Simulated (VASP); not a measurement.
# ZrSeS (P3m1) in VASP: single point with LDA

Aim: the single point of ZrSeS with LDA.

Program: VASP 6.6.1. These are calculated values, not measurements. Logs are shortened: lines on timing, memory, paths and dates and some standing lists are left out, and cuts for length are marked.

## (1) The cell of the first run

Symmetry: P3m1, No. 156, trigonal system. Conventional cell: a = 3.750 Å, b = 3.750 Å, c = 6.235 Å, α = 90.00°, β = 90.00°, γ = 120.00°. Zr (site symmetry 3m) has 3 S at 2.57 Å and 3 Se at 2.70 Å within 3.4 Å. Se (site symmetry 3m) has 3 Zr at 2.70 Å and 6 S at 3.70 to 3.89 Å and 6 Se at 3.75 Å within 3.9 Å. Within 3.4 Å of S (site symmetry 3m) lie 3 Zr at 2.57 Å.

## (2) Single point, LDA

File INCAR:

```
SYSTEM = ZrSeS
PREC = Accurate
ENCUT = 500
EDIFF = 1E-6
ISMEAR = 0
SIGMA = 0.1
LREAL = .False.
LASPH = .True.
NELM = 120
ALGO = Normal
ISIF = 2
LWAVE = .False.
LCHARG = .False.
NBANDS = 19
GGA_COMPAT = .False.
```

File KPOINTS:

```
regular mesh
0
Gamma
  6 6 4
  0 0 0
```

File POSCAR:

```
ZrSeS
1.0
    3.7500238339      0.0000000000      0.0000000000
   -1.8750119169      3.2476159049      0.0000000000
    0.0000000000      0.0000000000      6.2348208942
Zr Se S
1 1 1
Direct
    0.6666666700      0.3333333300      0.0125095500
    0.3333333300      0.6666666700      0.7533784300
    0.0000000000      0.0000000000      0.2341120300
```

Potentials or basis: VASP PAW LDA potentials, release 64 (Zr_sv, Se, S).

Command:

```
$ cat potpaw_LDA.64/Zr_sv/POTCAR potpaw_LDA.64/Se/POTCAR potpaw_LDA.64/S/POTCAR > POTCAR
$ mpirun -np 1 vasp_std > vasp.out
```

OUTCAR:

```text
SYSTEM = ZrSeS
   PREC = Accurate
   ENCUT = 500
   EDIFF = 1E-6
   ISMEAR = 0
   LREAL = .False.
   LASPH = .True.
   NELM = 120
   ISIF = 2

 ion  position               nearest neighbor table
   1  0.667  0.333  0.013-   3 2.57   3 2.57   3 2.57   2 2.70   2 2.70   2 2.70
   2  0.333  0.667  0.753-   1 2.70   1 2.70   1 2.70
   3  0.000  0.000  0.234-   1 2.57   1 2.57   1 2.57

  LATTYP: Found a hexagonal cell.
 ALAT       =     3.7500238339
 C/A-ratio  =     1.6626083381

  Lattice vectors:

 A1 = (   3.7500238339,   0.0000000000,   0.0000000000)
 A2 = (  -1.8750119169,   3.2476159049,   0.0000000000)
 A3 = (   0.0000000000,   0.0000000000,   6.2348208942)

Analysis of symmetry for initial positions (statically):
=====================================================================
 Subroutine PRICEL returns:
 Original cell was already a primitive cell.

 Routine SETGRP: Setting up the symmetry group for a
 hexagonal supercell.

 Subroutine GETGRP returns: Found  6 space group operations
 (whereof  6 operations were pure point group operations)
 out of a pool of 24 trial point group operations.

The static configuration has the point symmetry C_3v.

Analysis of symmetry for dynamics (positions and initial velocities):
=====================================================================
 Subroutine PRICEL returns:
 Original cell was already a primitive cell.

 Routine SETGRP: Setting up the symmetry group for a
 hexagonal supercell.

 Subroutine GETGRP returns: Found  6 space group operations
 (whereof  6 operations were pure point group operations)
 out of a pool of 24 trial point group operations.

The dynamic configuration has the point symmetry C_3v.

 Subroutine INISYM returns: Found  6 space group operations
 (whereof  6 operations are pure point group operations),
 and found     1 'primitive' translations

----------------------------------------------------------------------------------------

                                     Primitive cell

  volume of cell :      75.9316

  direct lattice vectors                    reciprocal lattice vectors
     3.750023834  0.000000000  0.000000000     0.266664972  0.153959093  0.000000000
    -1.875011917  3.247615905  0.000000000     0.000000000  0.307918187  0.000000000
     0.000000000  0.000000000  6.234820894     0.000000000  0.000000000  0.160389531

  length of vectors
     3.750023834  3.750023834  6.234820894     0.307918187  0.307918187  0.160389531

  position of ions in fractional coordinates (direct lattice)
     0.666666670  0.333333330  0.012509550
     0.333333330  0.666666670  0.753378430
     0.000000000  0.000000000  0.234112030

  ion indices of the primitive-cell ions
   primitive index   ion index
                 1           1
                 2           2
                 3           3

----------------------------------------------------------------------------------------

 KPOINTS: regular mesh

Automatic generation of k-mesh.
 Grid dimensions read from file:
 generate k-points for:    6    6    4

 Generating k-lattice:

  Cartesian coordinates                     Fractional coordinates (reciprocal lattice)
     0.044444162  0.025659849  0.000000000     0.166666667  0.000000000  0.000000000
     0.000000000  0.051319698  0.000000000     0.000000000  0.166666667  0.000000000
     0.000000000  0.000000000  0.040097383     0.000000000  0.000000000  0.250000000

  Length of vectors
     0.051319698  0.051319698  0.040097383

  Shift w.r.t. Gamma in fractional coordinates (k-lattice)
     0.000000000  0.000000000  0.000000000

 Subroutine IBZKPT returns following result:
 ===========================================

 Found     24 irreducible k-points:

 Following reciprocal coordinates:
            Coordinates               Weight
  0.000000  0.000000  0.000000      1.000000
  0.166667 -0.000000  0.000000      6.000000
  0.333333  0.000000  0.000000      6.000000
  0.500000 -0.000000  0.000000      3.000000
  0.166667  0.166667  0.000000      6.000000
  0.333333  0.166667  0.000000     12.000000
[... 16 lines left out ...]
  0.333333  0.166667  0.500000     12.000000
  0.333333  0.333333  0.500000      2.000000
   k-points           NKPTS =     24   k-points in BZ     NKDIM =     24   number of bands    NBANDS=     19
   number of dos      NEDOS =    301   number of ions     NIONS =      3
   total plane-waves  NPLWV =  37632
   dimension x,y,z NGX =    28 NGY =   28 NGZ =   48
   dimension x,y,z NGXF=    56 NGYF=   56 NGZF=   96
   ions per type =               1   1   1
   NGX,Y,Z   is equivalent  to a cutoff of  12.41, 12.41, 12.80 a.u.
   NGXF,Y,Z  is equivalent  to a cutoff of  24.83, 24.83, 25.60 a.u.
 SYSTEM =  ZrSeS
   PREC   = accura    normal or accurate (medium, high low for compatibility)
   ISTART =      0    job   : 0-new  1-cont  2-samecut
   ICHARG =      2    charge: 1-file 2-atom 10-const
   ISPIN  =      1    spin polarized calculation?
   LNONCOLLINEAR =      F non collinear calculations
   LSORBIT =      F    spin-orbit coupling
   LASPH  =      T    aspherical Exc in radial PAW
   ENCUT  =  500.0 eV  36.75 Ry    6.06 a.u.   6.84  6.84 11.37*2*pi/ulx,y,z
   NELM   =    120;   NELMIN=  2; NELMDL= -5     # of ELM steps
   EDIFF  = 0.1E-05   stopping-criterion for ELM
   LREAL  =      F    real-space projection
   EDIFFG = 0.1E-04   stopping-criterion for IOM
   NSW    =      0    number of steps for IOM
   IBRION =     -1    ionic relax: 0-MD 1-quasi-New 2-CG
   NFREE  =      0    steps in history (QN), initial steepest desc. (CG)
   ISIF   =      2    stress and relaxation
   ISYM   =      2    0-nonsym 1-usesym 2-fastsym
   POTIM  = 0.5000    time-step for ionic-motion
   TEBEG  =    0.0;   TEEND  =   0.0 temperature during run
   PSTRESS=    0.0 pullay stress
   NELECT =      24.0000    total number of electrons
   NUPDOWN=      -1.0000    fix difference up-down
   EMIN   =  10.00;   EMAX   =-10.00  energy-range for DOS
   EFERMI =   0.00;   METHOD = LEGACY
   ISMEAR =     0;   SIGMA  =   0.10  broadening in eV -4-tet -1-fermi 0-gaus
   EFERMI_NEDOS =   21; number of points for ismear=-14 and -15
   IALGO  =     38    algorithm
   IMIX   =      4    mixing-type and parameters
     AMIX     =   0.40;   BMIX     =  1.00
     AMIX_MAG =   1.60;   BMIX_MAG =  1.00
  volume/ion in A,a.u.               =      25.31       170.80
  Fermi-wavevector in a.u.,A,eV,Ry     =   1.115161  2.107349 16.919997  1.243585
  Thomas-Fermi vector in A             =   2.251763
   LORBIT       =      0    0 simple, 1 ext, 2 COOP (PROOUT), +10 PAW based schemes
   GGA     = CA    functional components
   LHFCALC =     F    Hartree Fock is set to
   AEXX    =    0.0000 exact exchange contribution
   IVDW    =     0    specifies the selected vdW correction
   LEPSILON=     F    determine dielectric tensor
   LRPA    =     F    only Hartree local field effects (RPA)
 non-spin polarized calculation
 Gauss-broadening in eV      SIGMA  =   0.10
  energy-cutoff  :      500.00
  volume of cell :       75.93
 maximum number of plane-waves:      1943
   NGX = 13   NGY = 13   NGZ = 23

 number of electron      24.0000001 magnetization

 Free energy of the ion-electron system (eV)
  ---------------------------------------------------
  ext. energy  EPLUGINS =         0.00000000
  ---------------------------------------------------
  free energy    TOTEN  =       -22.42288221 eV

  energy without entropy =      -22.42288158  energy(sigma->0) =      -22.42288190

 E-fermi :   4.2000     XC(G=0):  -9.6119

 val. band max:        3.9188497542   @ k =   0.0000   0.0000   0.0000
 cond. band min:       4.4867683952   @ k =   0.5000  -0.0000   0.5000
 fundamental gap:      0.5679186410
 Fermi energy:         4.1999797100

 k-point     1 :       0.0000    0.0000    0.0000
  band No.  band energies     occupation
      1     -45.1074      2.00000
      2     -23.3112      2.00000
      3     -23.1887      2.00000
      4     -23.1887      2.00000
      5      -8.9747      2.00000
      6      -7.7125      2.00000
[... 11 lines left out ...]
     18       8.6437      0.00000
     19       9.3143      0.00000

 k-point     2 :       0.1667   -0.0000    0.0000
  band No.  band energies     occupation
      1     -45.1037      2.00000
      2     -23.2994      2.00000
      3     -23.2430      2.00000
      4     -23.2004      2.00000
      5      -8.7229      2.00000
      6      -7.7481      2.00000
[... 11 lines left out ...]
     18       9.8648      0.00000
     19      10.8817      0.00000

 k-point     3 :       0.3333    0.0000    0.0000
  band No.  band energies     occupation
      1     -45.0964      2.00000
      2     -23.3505      2.00000
      3     -23.2745      2.00000
      4     -23.2237      2.00000
      5      -8.1953      2.00000
      6      -7.7861      2.00000
[... 11 lines left out ...]
     18      10.6856      0.00000
     19      11.3387      0.00000

 k-point     4 :       0.5000   -0.0000    0.0000
  band No.  band energies     occupation
      1     -45.0928      2.00000
      2     -23.4026      2.00000
      3     -23.2625      2.00000
      4     -23.2353      2.00000
      5      -8.0213      2.00000
      6      -7.6720      2.00000
[... 11 lines left out ...]
     18      10.0206      0.00000
     19      11.1262      0.00000

 k-point     5 :       0.1667    0.1667    0.0000
  band No.  band energies     occupation
      1     -45.0982      2.00000
      2     -23.3131      2.00000
      3     -23.2815      2.00000
      4     -23.2281      2.00000
      5      -8.3170      2.00000
      6      -7.7964      2.00000
[... 11 lines left out ...]
     18      11.2415      0.00000
     19      12.3205      0.00000

 k-point     6 :       0.3333    0.1667    0.0000
  band No.  band energies     occupation
      1     -45.0928      2.00000
      2     -23.3746      2.00000
      3     -23.2664      2.00000
      4     -23.2603      2.00000
      5      -7.9415      2.00000
      6      -7.7572      2.00000
[... 11 lines left out ...]
     18      11.0528      0.00000
     19      11.5707      0.00000

 k-point     7 :       0.3333    0.3333    0.0000
  band No.  band energies     occupation
      1     -45.0909      2.00000
      2     -23.3396      2.00000
      3     -23.3314      2.00000
      4     -23.2571      2.00000
      5      -7.7973      2.00000
      6      -7.7512      2.00000
[... 11 lines left out ...]
     18      10.8054      0.00000
     19      12.9415      0.00000

 k-point     8 :       0.0000    0.0000    0.2500
  band No.  band energies     occupation
      1     -45.1074      2.00000
      2     -23.3114      2.00000
      3     -23.1887      2.00000
      4     -23.1887      2.00000
      5      -8.8923      2.00000
      6      -7.8404      2.00000
[... 256 lines left out ...]
 k-point    20 :       0.3333    0.0000    0.5000
  band No.  band energies     occupation
      1     -45.0964      2.00000
      2     -23.3504      2.00000
      3     -23.2747      2.00000
      4     -23.2237      2.00000
      5      -8.1305      2.00000
      6      -7.8534      2.00000
[... 11 lines left out ...]
     18      10.0930      0.00000
     19      10.7996      0.00000

 k-point    21 :       0.5000   -0.0000    0.5000
  band No.  band energies     occupation
      1     -45.0928      2.00000
      2     -23.4026      2.00000
      3     -23.2626      2.00000
      4     -23.2353      2.00000
      5      -8.0854      2.00000
      6      -7.5915      2.00000
[... 11 lines left out ...]
     18       9.5954      0.00000
     19      10.3888      0.00000

 k-point    22 :       0.1667    0.1667    0.5000
  band No.  band energies     occupation
      1     -45.0982      2.00000
      2     -23.3131      2.00000
      3     -23.2817      2.00000
      4     -23.2280      2.00000
      5      -8.1645      2.00000
      6      -7.9654      2.00000
[... 11 lines left out ...]
     18      11.5276      0.00000
     19      11.9726      0.00000

 k-point    23 :       0.3333    0.1667    0.5000
  band No.  band energies     occupation
      1     -45.0928      2.00000
      2     -23.3746      2.00000
      3     -23.2665      2.00000
      4     -23.2604      2.00000
      5      -7.9776      2.00000
      6      -7.7157      2.00000
[... 11 lines left out ...]
     18      10.4576      0.00000
     19      11.1141      0.00000

 k-point    24 :       0.3333    0.3333    0.5000
  band No.  band energies     occupation
      1     -45.0909      2.00000
      2     -23.3395      2.00000
      3     -23.3314      2.00000
      4     -23.2572      2.00000
      5      -7.7986      2.00000
      6      -7.7534      2.00000
[... 11 lines left out ...]
     18      11.4855      0.00000
     19      11.5231      0.00000

------------------------ aborting loop because EDIFF is reached ----------------------------------------

  FORCE on cell =-STRESS in cart. coord.  units (eV):
  Direction    XX          YY          ZZ          XY          YZ          ZX
  --------------------------------------------------------------------------------------
  -------------------------------------------------------------------------------------
  Total       -2.2027860     -2.2027860     -1.5564127     -0.0000000      0.0000000     -0.0000000
  in kB      -46.4793683    -46.4793683    -32.8407209     -0.0000000      0.0000000     -0.0000000
  external PRESSURE =     -41.9331525 kB  Pullay stress =       0.0000000 kB

 VOLUME and BASIS-vectors are now :
 -----------------------------------------------------------------------------
  energy-cutoff  :      500.00
  volume of cell :       75.93
      direct lattice vectors                 reciprocal lattice vectors
     3.750023834  0.000000000  0.000000000     0.266664972  0.153959093  0.000000000
    -1.875011917  3.247615905  0.000000000     0.000000000  0.307918187  0.000000000
     0.000000000  0.000000000  6.234820894     0.000000000  0.000000000  0.160389531

 POSITION                                       TOTAL-FORCE (eV/Angst)
 -----------------------------------------------------------------------------------
      1.87501      1.08254      0.07799        -0.000000     -0.000000      0.084073
     -0.00000      2.16508      4.69718         0.000000     -0.000000      0.234196
      0.00000      0.00000      1.45965        -0.000000      0.000000     -0.318269
 -----------------------------------------------------------------------------------
    total drift:                               -0.000025      0.000015      0.000260

  FREE ENERGIE OF THE ION-ELECTRON SYSTEM (eV)
  ---------------------------------------------------
  free  energy   TOTEN  =       -22.4228822133 eV

  energy  without entropy=      -22.4228815850  energy(sigma->0) =      -22.42288190
```

It took 25 s on 1 thread of Intel Xeon (Emerald Rapids), shared host; peak memory 0.18 GiB.

What came out:

- Free energy: -22.4229 eV
- Pressure: -4.2 GPa
- Largest force: 0.318 eV/Å
- Band gap on the k mesh: 0.57 eV (least direct gap 1.16 eV)

Forces on the atoms (eV/Å):
```
Zr   0.000  0.000  0.084
Se   0.000  0.000  0.234
S    0.000  0.000 -0.318
```

Caveat: the cell stands under tension; semilocal functionals underestimate gaps, and a narrow one can read as zero. A k mesh can miss the band edges.
